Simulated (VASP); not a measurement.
A run of VASP 6.6.1 is set up as follows.

Contents of INCAR:

```
PREC = Accurate
ENCUT = 400
EDIFF = 1E-6
ISMEAR = 0
SIGMA = 0.05
LREAL = False
LASPH = True
NELM = 120
ALGO = Normal
ISIF = 2
LWAVE = False
LCHARG = True
LDIPOL = True
IDIPOL = 3
DIPOL = 0.5 0.5 0.280
GGA = PE
IVDW = 12
LELF = True
LVHAR = True
LVACPOTAV = True
NBANDS = 58
GGA_COMPAT = False
NELMDL = -8
```

File KPOINTS:

```
Automatic mesh
0
Gamma
  6 6 1
```

POSCAR

```
Hf2HS4
1.0
    7.2368771685     -0.0000000001      0.0000000000
   -3.6184385842      6.2673194721      0.0000000000
    0.0000000000      0.0000000000     20.9110906671
Hf S H
4 8 2
Direct
    0.0000000000      0.0000000000      0.2608924336
    0.0000000000      0.5000000000      0.2608924336
    0.5000000000      0.0000000000      0.2608924336
    0.5000000000      0.5000000000      0.2608924336
    0.1666666667      0.3333333333      0.3304988141
    0.1666666667      0.8333333333      0.3304988141
    0.6666666667      0.3333333333      0.3304988141
    0.6666666667      0.8333333333      0.3304988141
    0.3333333333      0.1666666667      0.1912860531
    0.3333333333      0.6666666667      0.1912860531
    0.8333333333      0.1666666667      0.1912860531
    0.8333333333      0.6666666667      0.1912860531
    0.3648487359      0.8333333333      0.3979271478
    0.4684845974      0.8333333333      0.3979271478
```

Potentials or basis: VASP PAW PBE potentials, release 64 (Hf_pv, S, H).

Launch:

```sh
$ cat potpaw_PBE.64/Hf_pv/POTCAR potpaw_PBE.64/S/POTCAR potpaw_PBE.64/H/POTCAR > POTCAR
$ mpirun -np 1 vasp_std > vasp.out
```

(1) Estimate the largest force.

(2) Estimate the band gap on the k mesh.

(3) What does it give for the dispersion energy per atom?

## Answers

(1) 1.062 eV/Å.

(2) 1.18 eV.

(3) -0.205 eV.

Caveat: spin-orbit coupling is left out, which moves the levels of the heavy elements.

Cost: the PBE+D3(BJ) single point behind this (14 atoms in its input) needed 17 min (wall time) on one MPI rank of Intel Xeon Platinum 8375C (Ice Lake). The host was shared with other jobs, which can slow a run.
